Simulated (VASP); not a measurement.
# NaFeO3 (Pm-3m) in VASP: single point with LDA+U

Aim: the single point of NaFeO3 with LDA+U.

All numbers are computed with VASP 6.6.1; they aren't measurements. Logs are shortened: lines on timing, memory, paths and dates and some standing lists are left out, and cuts for length are marked.

### 1 The cell of the first run

The structure is cubic, space group Pm-3m (No. 221). The conventional cell has a = 3.830 Å, b = 3.830 Å, c = 3.830 Å, α = 90.00°, β = 90.00°, γ = 90.00°. Na (site symmetry m-3m) has 12 O at 2.71 Å and 8 Fe at 3.32 Å within 3.6 Å. Within 2.5 Å of Fe (site symmetry m-3m) lie 6 O at 1.92 Å. Within 2.5 Å of O (site symmetry 4/mmm) lie 2 Fe at 1.92 Å.

### 2 Single point, LDA+U, collinear spin, ferromagnetic start

Input file INCAR:

```
SYSTEM = NaFeO3
PREC = Accurate ; ENCUT = 600
EDIFF = 1E-6 ; ISMEAR = -1
SIGMA = 0.1 ; LREAL = .FALSE.
LASPH = .TRUE. ; NELM = 200
ALGO = Normal ; ISIF = 2
LWAVE = .FALSE. ; LCHARG = .TRUE.
ISPIN = 2 ; MAGMOM = 0 3.5 0 0 0
LORBIT = 11 ; LMAXMIX = 4
LDAU = .TRUE. ; LDAUTYPE = 2
LDAUL = -1 2 -1 ; LDAUU = 0 4 0
LDAUJ = 0 0 0 ; LDAUPRINT = 1
GGA = CA ; LELF = .TRUE.
LVHAR = .TRUE. ; NBANDS = 28
GGA_COMPAT = .FALSE.
```

Input file KPOINTS:

```
regular mesh
0
G
  6 6 6
  0 0 0
```

Input file POSCAR:

```
NaFeO3
1.0
    3.8304810000      0.0000000000      0.0000000000
    0.0000000000      3.8304810000      0.0000000000
    0.0000000000      0.0000000000      3.8304810000
Na Fe O
1 1 3
Direct
    0.0000000000      0.0000000000      0.0000000000
    0.5000000000      0.5000000000      0.5000000000
    0.5000000000      0.5000000000      0.0000000000
    0.5000000000      0.0000000000      0.5000000000
    0.0000000000      0.5000000000      0.5000000000
```

Potentials or basis: VASP PAW LDA potentials, release 64 (Na_pv, Fe, O).

Run with:

```bash
$ cat potpaw_LDA.64/Na_pv/POTCAR potpaw_LDA.64/Fe/POTCAR potpaw_LDA.64/O/POTCAR > POTCAR
$ mpirun -np 1 vasp_std > vasp.out
```

OUTCAR:

```text
SYSTEM = NaFeO3
   PREC = Accurate
   ENCUT = 600
   EDIFF = 1E-6
   ISMEAR = -1
   LREAL = .FALSE.
   LASPH = .TRUE.
   NELM = 200
   ISIF = 2
   ISPIN = 2
   LORBIT = 11
   GGA = CA

 ion  position               nearest neighbor table
   1  0.000  0.000  0.000-
   2  0.500  0.500  0.500-   3 1.92   4 1.92   5 1.92   3 1.92   4 1.92   5 1.92
   3  0.500  0.500  0.000-   2 1.92   2 1.92
   4  0.500  0.000  0.500-   2 1.92   2 1.92
   5  0.000  0.500  0.500-   2 1.92   2 1.92

  LATTYP: Found a simple cubic cell.
 ALAT       =     3.8304810000

  Lattice vectors:

 A1 = (   3.8304810000,   0.0000000000,   0.0000000000)
 A2 = (   0.0000000000,   3.8304810000,   0.0000000000)
 A3 = (   0.0000000000,   0.0000000000,   3.8304810000)

Analysis of symmetry for initial positions (statically):
=====================================================================
 Subroutine PRICEL returns:
 Original cell was already a primitive cell.

 Routine SETGRP: Setting up the symmetry group for a
 simple cubic supercell.

 Subroutine GETGRP returns: Found 48 space group operations
 (whereof 48 operations were pure point group operations)
 out of a pool of 48 trial point group operations.

The static configuration has the point symmetry O_h .

Analysis of symmetry for dynamics (positions and initial velocities):
=====================================================================
 Subroutine PRICEL returns:
 Original cell was already a primitive cell.

 Routine SETGRP: Setting up the symmetry group for a
 simple cubic supercell.

 Subroutine GETGRP returns: Found 48 space group operations
 (whereof 48 operations were pure point group operations)
 out of a pool of 48 trial point group operations.

The dynamic configuration has the point symmetry O_h .

Analysis of structural, dynamic, and magnetic symmetry:
=====================================================================
 Subroutine PRICEL returns:
 Original cell was already a primitive cell.

 Routine SETGRP: Setting up the symmetry group for a
 simple cubic supercell.

 Subroutine GETGRP returns: Found 48 space group operations
 (whereof 48 operations were pure point group operations)
 out of a pool of 48 trial point group operations.

The overall configuration has the point symmetry O_h .

 Subroutine INISYM returns: Found 48 space group operations
 (whereof 48 operations are pure point group operations),
 and found     1 'primitive' translations

----------------------------------------------------------------------------------------

                                     Primitive cell

  volume of cell :      56.2031

  direct lattice vectors                    reciprocal lattice vectors
     3.830481000  0.000000000  0.000000000     0.261063819  0.000000000  0.000000000
     0.000000000  3.830481000  0.000000000     0.000000000  0.261063819  0.000000000
     0.000000000  0.000000000  3.830481000     0.000000000  0.000000000  0.261063819

  length of vectors
     3.830481000  3.830481000  3.830481000     0.261063819  0.261063819  0.261063819

  position of ions in fractional coordinates (direct lattice)
     0.000000000  0.000000000  0.000000000
     0.500000000  0.500000000  0.500000000
     0.500000000  0.500000000  0.000000000
     0.500000000  0.000000000  0.500000000
     0.000000000  0.500000000  0.500000000

  ion indices of the primitive-cell ions
   primitive index   ion index
                 1           1
                 2           2
                 3           3
                 4           4
                 5           5

[... 84 lines left out ...]
   IMIX   =      4    mixing-type and parameters
     AMIX     =   0.40;   BMIX     =  1.00
     AMIX_MAG =   1.60;   BMIX_MAG =  1.00
  volume/ion in A,a.u.               =      11.24        75.86
  Fermi-wavevector in a.u.,A,eV,Ry     =   1.370859  2.590548 25.568814  1.879255
  Thomas-Fermi vector in A             =   2.496608
   LORBIT       =     11    0 simple, 1 ext, 2 COOP (PROOUT), +10 PAW based schemes
 LDA+U is selected, type is set to LDAUTYPE =  2
   angular momentum for each species LDAUL =    -1    2   -1
   U (eV)           for each species LDAUU =   0.0  4.0  0.0
   J (eV)           for each species LDAUJ =   0.0  0.0  0.0
   GGA     = CA    functional components
   LHFCALC =     F    Hartree Fock is set to
   AEXX    =    0.0000 exact exchange contribution
   IVDW    =     0    specifies the selected vdW correction
   LEPSILON=     F    determine dielectric tensor
   LRPA    =     F    only Hartree local field effects (RPA)
 spin polarized calculation
  energy-cutoff  :      600.00
  volume of cell :       56.20
 maximum number of plane-waves:      1924
 NGX is ok and might be reduce to    32

atom =   2  type =  2  l = 2

 onsite density matrix

spin component  1

  0.9904 -0.0000 -0.0000 -0.0000  0.0000
 -0.0000  0.9904  0.0000  0.0000 -0.0000
 -0.0000  0.0000  0.8695 -0.0000  0.0000
 -0.0000  0.0000 -0.0000  0.9904  0.0000
  0.0000 -0.0000  0.0000  0.0000  0.8695

spin component  2

  0.1963  0.0000 -0.0000  0.0000 -0.0000
  0.0000  0.1963 -0.0000 -0.0000  0.0000
 -0.0000 -0.0000  0.3457  0.0000 -0.0000
  0.0000 -0.0000  0.0000  0.1963 -0.0000
 -0.0000  0.0000 -0.0000 -0.0000  0.3457

 occupancies and eigenvectors

  o =  0.1963  v =  0.0000  0.0000  0.0000  0.0000  0.0000  1.0000  0.0000  0.0000  0.0000  0.0000      0.0000  0.0000  0.0000  0.0000  0.0000  0.0000  0.0000  0.0000  0.0000  0.0000
  o =  0.1963  v =  0.0000  0.0000  0.0000  0.0000  0.0000  0.0000  0.0042  0.0000  1.0000  0.0000      0.0000  0.0000  0.0000  0.0000  0.0000  0.0000  0.0000  0.0000  0.0000  0.0000
  o =  0.1963  v =  0.0000  0.0000  0.0000  0.0000  0.0000  0.0000  1.0000  0.0000 -0.0042 -0.0000      0.0000  0.0000  0.0000  0.0000  0.0000  0.0000  0.0000  0.0000  0.0000  0.0000
  o =  0.3457  v =  0.0000  0.0000  0.0000  0.0000  0.0000  0.0000  0.0000  0.0014 -0.0000  1.0000      0.0000  0.0000  0.0000  0.0000  0.0000  0.0000  0.0000  0.0000  0.0000  0.0000
  o =  0.3457  v =  0.0000  0.0000  0.0000  0.0000  0.0000  0.0000  0.0000 -1.0000 -0.0000  0.0014      0.0000  0.0000  0.0000  0.0000  0.0000  0.0000  0.0000  0.0000  0.0000  0.0000
  o =  0.8695  v =  0.0000 -0.0000 -0.8570  0.0000  0.5154  0.0000  0.0000  0.0000  0.0000  0.0000      0.0000  0.0000  0.0000  0.0000  0.0000  0.0000  0.0000  0.0000  0.0000  0.0000
  o =  0.8695  v =  0.0000 -0.0000 -0.5154 -0.0000 -0.8570  0.0000  0.0000  0.0000  0.0000  0.0000      0.0000  0.0000  0.0000  0.0000  0.0000  0.0000  0.0000  0.0000  0.0000  0.0000
  o =  0.9904  v =  0.0000 -0.9981  0.0000 -0.0617 -0.0000  0.0000  0.0000  0.0000  0.0000  0.0000      0.0000  0.0000  0.0000  0.0000  0.0000  0.0000  0.0000  0.0000  0.0000  0.0000
  o =  0.9904  v =  1.0000  0.0000  0.0000  0.0000  0.0000  0.0000  0.0000  0.0000  0.0000  0.0000      0.0000  0.0000  0.0000  0.0000  0.0000  0.0000  0.0000  0.0000  0.0000  0.0000
  o =  0.9904  v =  0.0000 -0.0617  0.0000  0.9981 -0.0000  0.0000  0.0000  0.0000  0.0000  0.0000      0.0000  0.0000  0.0000  0.0000  0.0000  0.0000  0.0000  0.0000  0.0000  0.0000

 number of electron      33.0000005 magnetization       4.6199542

 Free energy of the ion-electron system (eV)
  ---------------------------------------------------
  ext. energy  EPLUGINS =         0.00000000
  ---------------------------------------------------
  free energy    TOTEN  =       -30.35770371 eV

  energy without entropy =      -30.27183701  energy(sigma->0) =      -30.31477036

 E-fermi :   0.9172     XC(G=0): -11.0119

 val. band max:        0.8956225963   @ k =   0.5000   0.3333   0.1667
 cond. band min:       0.9320451436   @ k =   0.5000   0.0000   0.0000
 fundamental gap:      0.0364225473
 Fermi energy:         0.9171672342

 spin component 1

 k-point     1 :       0.0000    0.0000    0.0000
  band No.  band energies     occupation
      1     -20.0807      1.00000
      2     -20.0807      1.00000
      3     -20.0807      1.00000
      4     -16.9781      1.00000
      5     -15.5661      1.00000
      6     -15.5661      1.00000
[... 609 lines left out ...]
     27      13.8888      0.00000
     28      16.9197      0.00000
 Fermi energy:         0.9171672342

 spin component 2

 k-point     1 :       0.0000    0.0000    0.0000
  band No.  band energies     occupation
      1     -20.0796      1.00000
      2     -20.0796      1.00000
      3     -20.0796      1.00000
      4     -16.4313      1.00000
      5     -14.7383      1.00000
      6     -14.7383      1.00000
[... 609 lines left out ...]
     27      14.2407      0.00000
     28      17.5830      0.00000

------------------------ aborting loop because EDIFF is reached ----------------------------------------

  FORCE on cell =-STRESS in cart. coord.  units (eV):
  Direction    XX          YY          ZZ          XY          YZ          ZX
  --------------------------------------------------------------------------------------
  -------------------------------------------------------------------------------------
  Total       -5.0349992     -5.0349992     -5.0349992      0.0000000     -0.0000000      0.0000000
  in kB     -143.5324350   -143.5324350   -143.5324350      0.0000000     -0.0000000      0.0000000
  external PRESSURE =    -143.5324350 kB  Pullay stress =       0.0000000 kB

 VOLUME and BASIS-vectors are now :
 -----------------------------------------------------------------------------
  energy-cutoff  :      600.00
  volume of cell :       56.20
      direct lattice vectors                 reciprocal lattice vectors
     3.830481000  0.000000000  0.000000000     0.261063819  0.000000000  0.000000000
     0.000000000  3.830481000  0.000000000     0.000000000  0.261063819  0.000000000
     0.000000000  0.000000000  3.830481000     0.000000000  0.000000000  0.261063819

 POSITION                                       TOTAL-FORCE (eV/Angst)
 -----------------------------------------------------------------------------------
      0.00000      0.00000      0.00000         0.000000      0.000000      0.000000
      1.91524      1.91524      1.91524         0.000000      0.000000      0.000000
      1.91524      1.91524      0.00000         0.000000      0.000000      0.000000
      1.91524      0.00000      1.91524         0.000000      0.000000      0.000000
      0.00000      1.91524      1.91524         0.000000      0.000000      0.000000
 -----------------------------------------------------------------------------------
    total drift:                                0.000000     -0.000000     -0.000000

  FREE ENERGIE OF THE ION-ELECTRON SYSTEM (eV)
  ---------------------------------------------------
  free  energy   TOTEN  =       -30.3577037106 eV

  energy  without entropy=      -30.2718370074  energy(sigma->0) =      -30.31477036

 total charge

# of ion       s       p       d       tot
------------------------------------------
    1        0.035   5.973   0.000   6.008
    2        0.433   0.699   5.959   7.091
    3        1.566   3.312   0.000   4.878
    4        1.566   3.312   0.000   4.878
    5        1.566   3.312   0.000   4.878
--------------------------------------------------
tot          5.165  16.609   5.959  27.733

 magnetization (x)

# of ion       s       p       d       tot
------------------------------------------
    1        0.000  -0.000   0.000   0.000
    2        0.014   0.012   3.428   3.454
    3        0.013   0.299   0.000   0.312
    4        0.013   0.299   0.000   0.312
    5        0.013   0.299   0.000   0.312
--------------------------------------------------
tot          0.052   0.909   3.428   4.389
```

It took 62 s on 1 thread of Intel Xeon 8481C, shared host; peak memory 0.2 GiB.

What came out:

| Property | Result |
| --- | --- |
| Free energy | -30.3577 eV |
| Pressure | -14.4 GPa |
| Net moment | 4.62 μB per cell |
| Site moments | Na +0.00; Fe +3.45; O +0.31 μB |
| Valence electrons inside the program's atomic spheres | Na 6.01; Fe 7.09; O 4.88 |

Eigenvalues of the final occupation matrices:
```tsv
site	spin	trace	eigenvalues
site 2 d	1	4.71	0.87 0.87 0.99 0.99 0.99
site 2 d	2	1.28	0.20 0.20 0.20 0.35 0.35
```

Caveat: the cell stands under tension; a cell with one magnetic atom can't hold antiferromagnetic order, which such compounds often take.
